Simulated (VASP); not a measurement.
# LiRu (Fd-3m) in VASP: further runs

The runs below take LiRu through single point, with PBE.

Program: VASP 6.6.1. These are calculated values, not measurements. Logs are shortened: lines on timing, memory, paths and dates and some standing lists are left out, and cuts for length are marked.

## (1) The cell of the first run

The structure is cubic, space group Fd-3m (No. 227). Conventional cell: a = 5.943 Å, b = 5.943 Å, c = 5.943 Å, α = 90.00°, β = 90.00°, γ = 90.00°. Li (site symmetry -43m) has 4 Li at 2.57 Å and 10 Ru at 2.57 to 2.97 Å within 3.4 Å. Ru (site symmetry -43m) has 10 Li at 2.57 to 2.97 Å and 4 Ru at 2.57 Å within 3.4 Å.

## (2) Single point, PBE (13.12 Å³/atom)

INCAR

```
SYSTEM = LiRu
  PREC = Accurate
  ENCUT = 520
  EDIFF = 1E-6
  ISMEAR = 0
  SIGMA = 0.1
  LREAL = .FALSE.
  LASPH = .TRUE.
  NELM = 60
  ALGO = Fast
  ISIF = 2
  LWAVE = .FALSE.
  LCHARG = .FALSE.
  GGA = PE
  NBANDS = 25
```

KPOINTS

```
regular mesh
0
G
  14 14 14
  0 0 0
```

POSCAR

```
LiRu
1.0
    0.0000000000      2.9716607925      2.9716607925
    2.9716607925      0.0000000000      2.9716607925
    2.9716607925      2.9716607925      0.0000000000
Li Ru
2 2
Direct
    0.7500000000      0.7500000000      0.7500000000
    0.5000000000      0.5000000000      0.5000000000
    0.2500000000      0.2500000000      0.2500000000
    0.0000000000      0.0000000000      0.0000000000
```

Potentials or basis: VASP PAW PBE potentials, release 64 (Li_sv, Ru_pv).

Started as:

```bash
$ cat potpaw_PBE.64/Li_sv/POTCAR potpaw_PBE.64/Ru_pv/POTCAR > POTCAR
$ mpirun -np 1 vasp_std > vasp.out
```

OUTCAR:

```text
SYSTEM = LiRu
   PREC = Accurate
   ENCUT = 520
   EDIFF = 1E-6
   ISMEAR = 0
   LREAL = .FALSE.
   LASPH = .TRUE.
   NELM = 60
   ISIF = 2
   GGA = PE

 ion  position               nearest neighbor table
   1  0.750  0.750  0.750-   2 2.57   2 2.57   2 2.57   2 2.57   4 2.57   4 2.57   4 2.57   4 2.57
                             3 2.97   3 2.97   3 2.97   3 2.97   3 2.97   3 2.97
   2  0.500  0.500  0.500-   3 2.57   3 2.57   3 2.57   1 2.57   3 2.57   1 2.57   1 2.57   1 2.57
                             4 2.97   4 2.97   4 2.97   4 2.97   4 2.97   4 2.97
   3  0.250  0.250  0.250-   4 2.57   4 2.57   4 2.57   2 2.57   4 2.57   2 2.57   2 2.57   2 2.57
                             1 2.97   1 2.97   1 2.97   1 2.97   1 2.97   1 2.97
   4  0.000  0.000  0.000-   1 2.57   1 2.57   1 2.57   1 2.57   3 2.57   3 2.57   3 2.57   3 2.57
                             2 2.97   2 2.97   2 2.97   2 2.97   2 2.97   2 2.97

  LATTYP: Found a face centered cubic cell.
 ALAT       =     5.9433215850

  Lattice vectors:

 A1 = (   0.0000000000,   2.9716607925,   2.9716607925)
 A2 = (   2.9716607925,   0.0000000000,   2.9716607925)
 A3 = (   2.9716607925,   2.9716607925,   0.0000000000)

Analysis of symmetry for initial positions (statically):
=====================================================================
 Subroutine PRICEL returns:
 Original cell was already a primitive cell.

 Routine SETGRP: Setting up the symmetry group for a
 face centered cubic supercell.

 Subroutine GETGRP returns: Found 48 space group operations
 (whereof 24 operations were pure point group operations)
 out of a pool of 48 trial point group operations.

The static configuration has the point symmetry T_d .
 The point group associated with its full space group is O_h .

Analysis of symmetry for dynamics (positions and initial velocities):
=====================================================================
 Subroutine PRICEL returns:
 Original cell was already a primitive cell.

 Routine SETGRP: Setting up the symmetry group for a
 face centered cubic supercell.

 Subroutine GETGRP returns: Found 48 space group operations
 (whereof 24 operations were pure point group operations)
 out of a pool of 48 trial point group operations.

The dynamic configuration has the point symmetry T_d .
 The point group associated with its full space group is O_h .

 Subroutine INISYM returns: Found 48 space group operations
 (whereof 24 operations are pure point group operations),
 and found     1 'primitive' translations

----------------------------------------------------------------------------------------

                                     Primitive cell

[... 98 lines left out ...]
   IBRION =     -1    ionic relax: 0-MD 1-quasi-New 2-CG
   NFREE  =      0    steps in history (QN), initial steepest desc. (CG)
   ISIF   =      2    stress and relaxation
   ISYM   =      2    0-nonsym 1-usesym 2-fastsym
   POTIM  = 0.5000    time-step for ionic-motion
   TEBEG  =    0.0;   TEEND  =   0.0 temperature during run
   PSTRESS=    0.0 pullay stress
   NELECT =      34.0000    total number of electrons
   NUPDOWN=      -1.0000    fix difference up-down
   EMIN   =  10.00;   EMAX   =-10.00  energy-range for DOS
   EFERMI =   0.00;   METHOD = LEGACY
   ISMEAR =     0;   SIGMA  =   0.10  broadening in eV -4-tet -1-fermi 0-gaus
   EFERMI_NEDOS =   21; number of points for ismear=-14 and -15
   IALGO  =     68    algorithm
   IMIX   =      4    mixing-type and parameters
     AMIX     =   0.40;   BMIX     =  1.00
     AMIX_MAG =   1.60;   BMIX_MAG =  1.00
  volume/ion in A,a.u.               =      13.12        88.55
  Fermi-wavevector in a.u.,A,eV,Ry     =   1.416528  2.676850 27.300801  2.006552
  Thomas-Fermi vector in A             =   2.537853
   LORBIT       =      0    0 simple, 1 ext, 2 COOP (PROOUT), +10 PAW based schemes
   GGA     = PE    functional components
   LHFCALC =     F    Hartree Fock is set to
   AEXX    =    0.0000 exact exchange contribution
   IVDW    =     0    specifies the selected vdW correction
   LEPSILON=     F    determine dielectric tensor
   LRPA    =     F    only Hartree local field effects (RPA)
 non-spin polarized calculation
 RMM-DIIS sequential band-by-band and
 Gauss-broadening in eV      SIGMA  =   0.10
  energy-cutoff  :      520.00
  volume of cell :       52.48
 maximum number of plane-waves:      1428
   NGX = 15   NGY = 15   NGZ = 15

 number of electron      34.0000017 magnetization

 Free energy of the ion-electron system (eV)
  ---------------------------------------------------
  ext. energy  EPLUGINS =         0.00000000
  ---------------------------------------------------
  free energy    TOTEN  =       -21.88326144 eV

  energy without entropy =      -21.87167249  energy(sigma->0) =      -21.87746697

 E-fermi :   7.1686     XC(G=0): -11.4250

 val. band max:        7.1592851209   @ k =  -0.4286   0.3571   0.0714
 cond. band min:       7.1704893217   @ k =   0.4286   0.2143   0.0000
 fundamental gap:      0.0112042009
 Fermi energy:         7.1686017085

 k-point     1 :       0.0000    0.0000    0.0000
  band No.  band energies     occupation
      1     -37.7800      2.00000
      2     -37.6985      2.00000
      3     -35.6635      2.00000
      4     -35.6635      2.00000
      5     -35.6635      2.00000
      6     -35.2480      2.00000
[... 661 lines left out ...]
     24      15.9931      0.00000
     25      16.0656      0.00000

 [... further k-points ...]

------------------------ aborting loop because EDIFF is reached ----------------------------------------

  FORCE on cell =-STRESS in cart. coord.  units (eV):
  Direction    XX          YY          ZZ          XY          YZ          ZX
  --------------------------------------------------------------------------------------
  -------------------------------------------------------------------------------------
  Total       -1.2108194     -1.2108194     -1.2108194     -0.0000000      0.0000000      0.0000000
  in kB      -36.9625793    -36.9625793    -36.9625793     -0.0000000      0.0000000      0.0000000
  external PRESSURE =     -36.9625793 kB  Pullay stress =       0.0000000 kB

 VOLUME and BASIS-vectors are now :
 -----------------------------------------------------------------------------
  energy-cutoff  :      520.00
  volume of cell :       52.48
      direct lattice vectors                 reciprocal lattice vectors
     0.000000000  2.971660792  2.971660792    -0.168256081  0.168256081  0.168256081
     2.971660792  0.000000000  2.971660792     0.168256081 -0.168256081  0.168256081
     2.971660792  2.971660792  0.000000000     0.168256081  0.168256081 -0.168256081

 POSITION                                       TOTAL-FORCE (eV/Angst)
 -----------------------------------------------------------------------------------
      4.45749      4.45749      4.45749        -0.000000     -0.000000     -0.000000
      2.97166      2.97166      2.97166         0.000000      0.000000      0.000000
      1.48583      1.48583      1.48583         0.000000      0.000000     -0.000000
      0.00000      0.00000      0.00000        -0.000000     -0.000000     -0.000000
 -----------------------------------------------------------------------------------
    total drift:                               -0.000000      0.000000      0.000000

  FREE ENERGIE OF THE ION-ELECTRON SYSTEM (eV)
  ---------------------------------------------------
  free  energy   TOTEN  =       -21.8832614446 eV

  energy  without entropy=      -21.8716724944  energy(sigma->0) =      -21.87746697
```

OSZICAR:

```text
N       E                     dE             d eps       ncg     rms          rms(c)
DAV:   1     0.340936700543E+03    0.34094E+03   -0.19049E+04  5216   0.149E+03
DAV:   2    -0.784548513987E+01   -0.34878E+03   -0.33721E+03  5573   0.441E+02
DAV:   3    -0.235847814800E+02   -0.15739E+02   -0.15479E+02  9760   0.753E+01
DAV:   4    -0.240744704951E+02   -0.48969E+00   -0.48870E+00  6152   0.125E+01
DAV:   5    -0.240935826979E+02   -0.19112E-01   -0.19108E-01  8064   0.165E+00    0.141E+01
RMM:   6    -0.220323684828E+02    0.20612E+01   -0.85446E+00  5429   0.190E+01    0.227E+00
RMM:   7    -0.218963313855E+02    0.13604E+00   -0.41369E-01  6123   0.434E+00    0.109E+00
RMM:   8    -0.218825194649E+02    0.13812E-01   -0.36742E-02  6886   0.117E+00    0.386E-01
RMM:   9    -0.218822700623E+02    0.24940E-03   -0.13671E-02  7311   0.720E-01    0.103E-01
RMM:  10    -0.218828569647E+02   -0.58690E-03   -0.48804E-03  7599   0.434E-01    0.940E-02
RMM:  11    -0.218830031141E+02   -0.14615E-03   -0.29402E-03  7973   0.282E-01    0.101E-02
RMM:  12    -0.218831544783E+02   -0.15136E-03   -0.12182E-03  8621   0.162E-01    0.732E-03
RMM:  13    -0.218832195577E+02   -0.65079E-04   -0.48410E-04  8387   0.870E-02    0.121E-02
RMM:  14    -0.218832445728E+02   -0.25015E-04   -0.18843E-04  7211   0.501E-02    0.565E-03
RMM:  15    -0.218832546366E+02   -0.10064E-04   -0.79537E-05  7067   0.327E-02    0.547E-03
RMM:  16    -0.218832589704E+02   -0.43338E-05   -0.31469E-05  6119   0.197E-02    0.528E-03
RMM:  17    -0.218832608956E+02   -0.19251E-05   -0.13971E-05  5434   0.132E-02    0.546E-03
RMM:  18    -0.218832614446E+02   -0.54901E-06   -0.56932E-06  4964   0.944E-03
   1 F= -.21883261E+02 E0= -.21877467E+02  d E =-.115890E-01
```

Run time: 1.9 min. Hardware: 1 thread of Intel Xeon 8481C, shared host; peak memory 0.25 GiB.

What came out:

```
Free energy            : -21.8833 eV
Band gap on the k mesh : zero (bands 17 and 18 overlap by 1.21 eV)
```

Levels at points of the mesh, in eV from the Fermi level:
| k point | band 15 | band 16 | band 17 | band 18 | band 19 | band 20 |
| --- | --- | --- | --- | --- | --- | --- |
| (0.00, 0.00, 0.00) | -1.39 | -1.39 | -1.39 | 0.84 | 0.84 | 6.81 |
| (0.50, 0.00, 0.00) | -1.43 | -0.44 | -0.44 | 0.34 | 0.34 | 1.02 |
| (0.50, 0.50, 0.00) | -1.37 | -1.37 | 0.52 | 0.52 | 1.09 | 1.09 |

Caveat: the cutoff is under 1.25 times the usual one of these potentials, so pressure, stress and relaxed cells hold a basis-set (Pulay) error.

[end of part 1 of 2]

The gap in the log of VASP goes by the Fermi energy; the results here count the filled bands.